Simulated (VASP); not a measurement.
Input of a VASP 6.6.1 run:

File INCAR:

```
SYSTEM = Pt
PREC = Accurate
ENCUT = 500
EDIFF = 1E-7
ISMEAR = 0
SIGMA = 0.1
LREAL = .FALSE.
LASPH = .TRUE.
NELM = 120
ALGO = Normal
ISIF = 3
LWAVE = .FALSE.
LCHARG = .FALSE.
GGA = PS
IBRION = 2
NSW = 60
EDIFFG = -0.03
GGA_COMPAT = .FALSE.
NELMIN = 4
```

The input KPOINTS:

```
regular mesh
0
G
  20 20 20
  0 0 0
```

Contents of POSCAR:

```
Pt
1.0
    0.0000000000      1.9609000000      1.9609000000
    1.9609000000      0.0000000000      1.9609000000
    1.9609000000      1.9609000000      0.0000000000
Pt
1
Direct
    0.0000000000      0.0000000000      0.0000000000
```

Potentials or basis: VASP PAW PBE potentials, release 64 (Pt).

Launch:

```console
$ cat potpaw_PBE.64/Pt/POTCAR > POTCAR
$ mpirun -np 1 vasp_std > vasp.out
```

Q: What does it give for the relaxed cell?

A: a = 2.769 Å, b = 2.769 Å, c = 2.769 Å, α = 60.00°, β = 60.00°, γ = 60.00°.

Q: Estimate the relaxed volume.

A: 15.01 Å³/atom.

The path:
| step | energy change (eV) | largest force (eV/Å) | pressure (GPa) | volume (Å³) |
| --- | --- | --- | --- | --- |
| 1 | 0.0000 | 0.0000 | -1.23 | 15.08 |
| 2 | 0.0019 | 0.0000 | 3.75 | 14.83 |
| 3 | -0.0003 | 0.0000 | 0.00 | 15.01 |

Caveat: the PAW data sets were made with another functional, which shifts forces and pressure a little.

Cost: the PBEsol cell relaxation behind this needed 79 s of wall time on one MPI rank of AMD EPYC (Zen 3). The host was shared with other jobs.
